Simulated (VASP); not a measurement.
**NbTe: single point with PBE**

NbTe:

```
CELL_PARAMETERS angstrom
3.68217 0.00000 0.00000
-1.84108 3.18885 0.00000
0.00000 0.00000 3.71059
ATOMIC_POSITIONS crystal
Nb 0.33333 0.66667 0.50000
Te 0.66667 0.33333 0.00000
```

```
Program                : VASP 6.6.1
Task                   : single point
Functional             : PBE
Potentials or basis    : VASP PAW PBE potentials, release 64 (Nb_sv, Te)
Cutoff                 : 500 eV
k mesh                 : 6 × 6 × 6
Occupations            : gaussian, width 0.1 eV
Spin                   : no spin polarisation
Dipole correction      : no
Further INCAR settings : ALGO = Normal; EDIFF = 1e-06; NBANDS = 16
```

```json
{
  "Pressure": "-0.1 GPa",
  "Band gap on the k mesh": "zero (an odd number of electrons rules out a gap without spin polarisation)"
}
```

Stress tensor (GPa, compression positive):
```
-0.09  0.00  0.00
 0.00 -0.09  0.00
 0.00  0.00 -0.18
```

Levels at points of the mesh, in eV from the Fermi level:
| k point | band 7 | band 8 | band 9 | band 10 | band 11 | band 12 | band 13 | band 14 |
| --- | --- | --- | --- | --- | --- | --- | --- | --- |
| (0.00, 0.00, 0.00) | -3.15 | -3.08 | -2.48 | 0.08 | 0.08 | 2.42 | 2.42 | 2.89 |
| (0.50, 0.00, 0.00) | -3.96 | -2.70 | -2.60 | -0.25 | 1.23 | 1.52 | 2.96 | 3.75 |
| (0.00, 0.00, 0.50) | -2.61 | -2.61 | -1.01 | -1.01 | 0.53 | 1.65 | 1.65 | 5.31 |
| (0.50, 0.00, 0.50) | -5.98 | -4.27 | -1.44 | 1.16 | 1.17 | 1.79 | 2.79 | 4.45 |

Run time: 14 s on 1 thread of Intel Xeon 8481C (shared host), peak memory 0.17 GiB.

Caveat: spin-orbit coupling is left out, which moves the levels of the heavy elements; an odd number of electrons without spin polarisation forces a metal; a magnetic or distorted state may lie lower.
